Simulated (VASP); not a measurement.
# Ni2N (P6/mmm) in VASP: notebook

Runs on Ni2N. Level: PBE. Tasks: single point, relaxation of cell and atoms.

All numbers are computed with VASP 6.6.1; they aren't measurements. Logs are shortened: lines on timing, memory, paths and dates and some standing lists are left out, and cuts for length are marked.

### 1 The cell of the first run

The structure is hexagonal, space group P6/mmm (No. 191). The conventional cell has a = 3.800 Å, b = 3.800 Å, c = 2.441 Å, α = 90.00°, β = 90.00°, γ = 120.00°. Ni (site symmetry -6m2) has 5 Ni at 2.19 to 2.44 Å and 6 N at 2.51 Å within 2.9 Å. N (site symmetry 6/mmm) has 2 N at 2.44 Å and 12 Ni at 2.51 Å within 3.2 Å.

### 2 Single point, PBE

Contents of INCAR:

```
ALGO = Normal
EDIFF = 1E-7
ENCUT = 520
GGA = PE
ISIF = 2
ISMEAR = 0
LASPH = True
LCHARG = False
LREAL = False
LWAVE = False
NBANDS = 20
NELM = 100
PREC = Accurate
SIGMA = 0.1
```

Contents of KPOINTS:

```
k-points
0
Gamma
  12 12 18
```

Contents of POSCAR:

```
Ni2N
1.0
    3.7995710499      0.0000000000      0.0000000000
   -1.8997855249      3.2905250527      0.0000000000
    0.0000000000      0.0000000000      2.4414343470
Ni N
2 1
Direct
    0.3333333333      0.6666666667      0.5000000000
    0.6666666667      0.3333333333      0.5000000000
    0.0000000000      0.0000000000      0.0000000000
```

Potentials or basis: VASP PAW PBE potentials, release 64 (Ni, N).

Run with:

```sh
$ cat potpaw_PBE.64/Ni/POTCAR potpaw_PBE.64/N/POTCAR > POTCAR
$ mpirun -np 1 vasp_std > vasp.out
```

OUTCAR:

```text
EDIFF = 1E-7
   ENCUT = 520
   GGA = PE
   ISIF = 2
   ISMEAR = 0
   LASPH = True
   LREAL = False
   NELM = 100
   PREC = Accurate

 ion  position               nearest neighbor table
   1  0.333  0.667  0.500-   2 2.19   2 2.19   2 2.19
   2  0.667  0.333  0.500-   1 2.19   1 2.19   1 2.19
   3  0.000  0.000  0.000-

  LATTYP: Found a hexagonal cell.
 ALAT       =     3.7995710499
 C/A-ratio  =     0.6425552556

  Lattice vectors:

 A1 = (   3.7995710499,   0.0000000000,   0.0000000000)
 A2 = (  -1.8997855249,   3.2905250527,   0.0000000000)
 A3 = (   0.0000000000,   0.0000000000,   2.4414343470)

Analysis of symmetry for initial positions (statically):
=====================================================================
 Subroutine PRICEL returns:
 Original cell was already a primitive cell.

 Routine SETGRP: Setting up the symmetry group for a
 hexagonal supercell.

 Subroutine GETGRP returns: Found 24 space group operations
 (whereof 24 operations were pure point group operations)
 out of a pool of 24 trial point group operations.

The static configuration has the point symmetry D_6h.

Analysis of symmetry for dynamics (positions and initial velocities):
=====================================================================
 Subroutine PRICEL returns:
 Original cell was already a primitive cell.

 Routine SETGRP: Setting up the symmetry group for a
 hexagonal supercell.

 Subroutine GETGRP returns: Found 24 space group operations
 (whereof 24 operations were pure point group operations)
 out of a pool of 24 trial point group operations.

The dynamic configuration has the point symmetry D_6h.

 Subroutine INISYM returns: Found 24 space group operations
 (whereof 24 operations are pure point group operations),
 and found     1 'primitive' translations

----------------------------------------------------------------------------------------

                                     Primitive cell

  volume of cell :      30.5242

  direct lattice vectors                    reciprocal lattice vectors
     3.799571050  0.000000000  0.000000000     0.263187604  0.151951434  0.000000000
    -1.899785525  3.290525053  0.000000000     0.000000000  0.303902868  0.000000000
[... 75 lines left out ...]
   NGX,Y,Z   is equivalent  to a cutoff of  12.25, 12.25, 12.26 a.u.
   NGXF,Y,Z  is equivalent  to a cutoff of  24.50, 24.50, 24.51 a.u.
 SYSTEM =  unknown system
   PREC   = accura    normal or accurate (medium, high low for compatibility)
   ISTART =      0    job   : 0-new  1-cont  2-samecut
   ICHARG =      2    charge: 1-file 2-atom 10-const
   ISPIN  =      1    spin polarized calculation?
   LNONCOLLINEAR =      F non collinear calculations
   LSORBIT =      F    spin-orbit coupling
   LASPH  =      T    aspherical Exc in radial PAW
   ENCUT  =  520.0 eV  38.22 Ry    6.18 a.u.   7.06  7.06  4.54*2*pi/ulx,y,z
   NELM   =    100;   NELMIN=  2; NELMDL= -5     # of ELM steps
   EDIFF  = 0.1E-06   stopping-criterion for ELM
   LREAL  =      F    real-space projection
   EDIFFG = 0.1E-05   stopping-criterion for IOM
   NSW    =      0    number of steps for IOM
   IBRION =     -1    ionic relax: 0-MD 1-quasi-New 2-CG
   NFREE  =      0    steps in history (QN), initial steepest desc. (CG)
   ISIF   =      2    stress and relaxation
   ISYM   =      2    0-nonsym 1-usesym 2-fastsym
   POTIM  = 0.5000    time-step for ionic-motion
   TEBEG  =    0.0;   TEEND  =   0.0 temperature during run
   PSTRESS=    0.0 pullay stress
   NELECT =      25.0000    total number of electrons
   NUPDOWN=      -1.0000    fix difference up-down
   EMIN   =  10.00;   EMAX   =-10.00  energy-range for DOS
   EFERMI =   0.00;   METHOD = LEGACY
   ISMEAR =     0;   SIGMA  =   0.10  broadening in eV -4-tet -1-fermi 0-gaus
   EFERMI_NEDOS =   21; number of points for ismear=-14 and -15
   IALGO  =     38    algorithm
   IMIX   =      4    mixing-type and parameters
     AMIX     =   0.40;   BMIX     =  1.00
     AMIX_MAG =   1.60;   BMIX_MAG =  1.00
  volume/ion in A,a.u.               =      10.17        68.66
  Fermi-wavevector in a.u.,A,eV,Ry     =   1.531698  2.894490 31.920623  2.346100
  Thomas-Fermi vector in A             =   2.639007
   LORBIT       =      0    0 simple, 1 ext, 2 COOP (PROOUT), +10 PAW based schemes
   GGA     = PE    functional components
   LHFCALC =     F    Hartree Fock is set to
   AEXX    =    0.0000 exact exchange contribution
   IVDW    =     0    specifies the selected vdW correction
   LEPSILON=     F    determine dielectric tensor
   LRPA    =     F    only Hartree local field effects (RPA)
 non-spin polarized calculation
 Gauss-broadening in eV      SIGMA  =   0.10
  energy-cutoff  :      520.00
  volume of cell :       30.52
 maximum number of plane-waves:       844
   NGX = 15   NGY = 15   NGZ =  9

 number of electron      25.0000013 magnetization

 Free energy of the ion-electron system (eV)
  ---------------------------------------------------
  ext. energy  EPLUGINS =         0.00000000
  ---------------------------------------------------
  free energy    TOTEN  =       -14.52061649 eV

  energy without entropy =      -14.48298057  energy(sigma->0) =      -14.50179853

 E-fermi :   7.9607     XC(G=0): -12.7684

 val. band max:        7.9547129176   @ k =   0.2500   0.0833   0.3333
 cond. band min:       7.9617277382   @ k =   0.2500   0.2500   0.0000
 fundamental gap:      0.0070148206
 Fermi energy:         7.9606807136

 k-point     1 :       0.0000    0.0000    0.0000
  band No.  band energies     occupation
      1      -7.3699      2.00000
      2       3.2837      2.00000
      3       3.2837      2.00000
      4       4.2453      2.00000
      5       5.4993      2.00000
      6       5.4993      2.00000
[... 541 lines left out ...]
     19      23.9935      0.00000
     20      24.7212      0.00000

 [... further k-points ...]
[... 5 lines left out ...]
  --------------------------------------------------------------------------------------
  -------------------------------------------------------------------------------------
  Total       -0.0254269     -0.0254269     -0.0365091     -0.0000000     -0.0000000      0.0000000
  in kB       -1.3346241     -1.3346241     -1.9163134     -0.0000000     -0.0000000      0.0000000
  external PRESSURE =      -1.5285205 kB  Pullay stress =       0.0000000 kB

 VOLUME and BASIS-vectors are now :
 -----------------------------------------------------------------------------
  energy-cutoff  :      520.00
  volume of cell :       30.52
      direct lattice vectors                 reciprocal lattice vectors
     3.799571050  0.000000000  0.000000000     0.263187604  0.151951434  0.000000000
    -1.899785525  3.290525053  0.000000000     0.000000000  0.303902868  0.000000000
     0.000000000  0.000000000  2.441434347     0.000000000  0.000000000  0.409595286

 POSITION                                       TOTAL-FORCE (eV/Angst)
 -----------------------------------------------------------------------------------
     -0.00000      2.19368      1.22072         0.000000      0.000000      0.000000
      1.89979      1.09684      1.22072        -0.000000     -0.000000      0.000000
      0.00000      0.00000      0.00000        -0.000000      0.000000      0.000000
 -----------------------------------------------------------------------------------
    total drift:                                0.000000      0.000000     -0.000000

  FREE ENERGIE OF THE ION-ELECTRON SYSTEM (eV)
  ---------------------------------------------------
  free  energy   TOTEN  =       -14.5206164908 eV

  energy  without entropy=      -14.4829805661  energy(sigma->0) =      -14.50179853
```

Wall time 61 s (1 thread of Intel Xeon 6975P-C (Granite Rapids), shared host); peak memory 0.21 GiB.

Results:

```yaml
Free_energy: -14.5206 eV
Pressure: -0.2 GPa
```

Caveat: the run has no spin polarisation.

### 3 Relaxation of cell and atoms, PBE

This run uses another cell than the first one, of 10.21 Å³/atom, 1.003 times its volume.

Contents of INCAR:

```
SYSTEM = Ni2N
ALGO = Normal ; EDIFF = 1E-7
EDIFFG = -0.01 ; ENCUT = 600
GGA = PE ; IBRION = 2
ISIF = 3 ; ISMEAR = 0
LASPH = .True. ; LCHARG = .False.
LREAL = .False. ; LWAVE = .False.
NELM = 100 ; NSW = 100
PREC = Accurate ; SIGMA = 0.1
```

Contents of KPOINTS:

```
k-points
0
Gamma
  12 12 18
  0 0 0
```

Contents of POSCAR:

```
Ni2N
1.0
    3.7858475835      0.0000000000      0.0000000000
   -1.8929237917      3.2786401821      0.0000000000
    0.0000000000      0.0000000000      2.4667995308
Ni N
2 1
Direct
    0.3333333333      0.6666666667      0.5000000000
    0.6666666667      0.3333333333      0.5000000000
    0.0000000000      0.0000000000      0.0000000000
```

Potentials or basis: VASP PAW PBE potentials, release 64 (Ni, N).

Run with:

```sh
$ cat potpaw_PBE.64/Ni/POTCAR potpaw_PBE.64/N/POTCAR > POTCAR
$ mpirun -np 1 vasp_std > vasp.out
```

OUTCAR:

```text
SYSTEM = Ni2N
   EDIFF = 1E-7
   EDIFFG = -0.01
   ENCUT = 600
   GGA = PE
   IBRION = 2
   ISIF = 3
   ISMEAR = 0
   LASPH = .True.
   LREAL = .False.
   NELM = 100
   NSW = 100
   PREC = Accurate

 ion  position               nearest neighbor table
   1  0.333  0.667  0.500-   2 2.19   2 2.19   2 2.19
   2  0.667  0.333  0.500-   1 2.19   1 2.19   1 2.19
   3  0.000  0.000  0.000-

  LATTYP: Found a hexagonal cell.
 ALAT       =     3.7858475835
 C/A-ratio  =     0.6515844805

  Lattice vectors:

 A1 = (   3.7858475835,   0.0000000000,   0.0000000000)
 A2 = (  -1.8929237917,   3.2786401821,   0.0000000000)
 A3 = (   0.0000000000,   0.0000000000,   2.4667995308)

Analysis of symmetry for initial positions (statically):
=====================================================================
 Subroutine PRICEL returns:
[... 327 lines left out ...]
  ---------------------------------------------------
  free energy    TOTEN  =       -14.52164270 eV

  energy without entropy =      -14.48410139  energy(sigma->0) =      -14.50287204

 E-fermi :   7.9966     XC(G=0): -12.7830

 val. band max:        7.9906128274   @ k =   0.3333   0.0000   0.3889
 cond. band min:       7.9975518873   @ k =   0.2500   0.2500   0.0000
 fundamental gap:      0.0069390599
 Fermi energy:         7.9965734090

 k-point     1 :       0.0000    0.0000    0.0000
  band No.  band energies     occupation
      1      -7.3554      2.00000
      2       3.3019      2.00000
      3       3.3019      2.00000
      4       4.2689      2.00000
      5       5.5274      2.00000
      6       5.5274      2.00000
[... 433 lines left out ...]
      3       3.6644      2.00000
      4       4.7124      2.00000
      5       4.9386      2.00000
      6       5.2473      2.00000
[... 8 lines left out ...]
     15       9.6581      0.00000
     16      12.5390      0.00000

 [... further k-points ...]
[... 5 lines left out ...]
  --------------------------------------------------------------------------------------
  -------------------------------------------------------------------------------------
  Total        0.0039539      0.0039539     -0.0010148      0.0000000     -0.0000000      0.0000000
  in kB        0.2080628      0.2080628     -0.0534001      0.0000000     -0.0000000      0.0000000
  external PRESSURE =       0.1209085 kB  Pullay stress =       0.0000000 kB
[... 18 lines left out ...]
  FREE ENERGIE OF THE ION-ELECTRON SYSTEM (eV)
  ---------------------------------------------------
  free  energy   TOTEN  =       -14.5216427013 eV

  energy  without entropy=      -14.4841013874  energy(sigma->0) =      -14.50287204

 reached required accuracy - stopping structural energy minimisation
```

OSZICAR:

```text
N       E                     dE             d eps       ncg     rms          rms(c)
DAV:   1     0.133887379923E+03    0.13389E+03   -0.13291E+04  6088   0.230E+03
DAV:   2    -0.802819225381E+01   -0.14192E+03   -0.13844E+03  6504   0.342E+02
DAV:   3    -0.177816765583E+02   -0.97535E+01   -0.93671E+01  7920   0.953E+01
[... 56 lines left out ...]
DAV:   5    -0.145216436518E+02    0.13207E-04   -0.25005E-05  8808   0.499E-02    0.688E-03
DAV:   6    -0.145216431417E+02    0.51016E-06   -0.26757E-06  7000   0.172E-02    0.225E-03
DAV:   7    -0.145216429120E+02    0.22967E-06   -0.95781E-08  4248   0.313E-03    0.947E-04
DAV:   8    -0.145216427154E+02    0.19662E-06   -0.38423E-08  3040   0.310E-03    0.177E-04
DAV:   9    -0.145216427013E+02    0.14033E-07   -0.47044E-09  3040   0.846E-04
   5 F= -.14521643E+02 E0= -.14502872E+02  d E =-.126777E-03
```

It took 3.8 min on 1 thread of Intel Xeon 6975P-C (Granite Rapids), shared host; peak memory 0.24 GiB.

Results:

```
Free energy                            : -14.5216 eV
Relaxed volume                         : 10.15 Å³/atom
Relaxed cell                           : a = 3.797 Å, b = 3.797 Å, c = 2.439 Å, α = 90.00°, β = 90.00°, γ = 120.00°
Space group after relaxing (to 0.05 Å) : P6/mmm (No. 191)
Energy gained by relaxing              : 1.2 meV/atom
Ionic steps                            : 5
Pressure after relaxing                : 0.0 GPa
```

Step by step:
```tsv
step	energy change (eV)	largest force (eV/Å)	pressure (GPa)	volume (Å³)
1	0.0000	0.0000	-0.70	30.62
2	-0.0034	0.0000	0.21	30.42
3	-0.0035	0.0000	0.44	30.38
4	-0.0036	0.0000	-0.26	30.49
5	-0.0036	0.0000	0.01	30.45
```

Final structure:
```yaml
crystal:
  lattice:
    - [3.79689, 0.00000, 0.00000]
    - [-1.89844, 3.28820, 0.00000]
    - [0.00000, 0.00000, 2.43866]
  atoms:
    - { symbol: Ni, position: [0.33333, 0.66667, 0.50000] }
    - { symbol: Ni, position: [0.66667, 0.33333, 0.50000] }
    - { symbol: N, position: [0.00000, 0.00000, 0.00000] }
```

Levels at points of the mesh, in eV from the Fermi level:
| k point | band 10 | band 11 | band 12 | band 13 | band 14 | band 15 |
| --- | --- | --- | --- | --- | --- | --- |
| (0.00, 0.00, 0.00) | -1.29 | -0.31 | -0.31 | 0.55 | 0.55 | 1.16 |
| (0.50, 0.00, 0.00) | -0.61 | -0.55 | -0.53 | -0.16 | 1.60 | 1.65 |
| (0.00, 0.00, 0.50) | -1.88 | -0.67 | 0.48 | 0.65 | 0.65 | 2.22 |
| (0.50, 0.00, 0.50) | -0.44 | -0.42 | 0.12 | 0.35 | 0.45 | 4.47 |

Caveat: the run has no spin polarisation. Spin polarisation is off, so any magnetic state and its effect on volume and gap are missing.

(Part 1 of 2 ends here.)
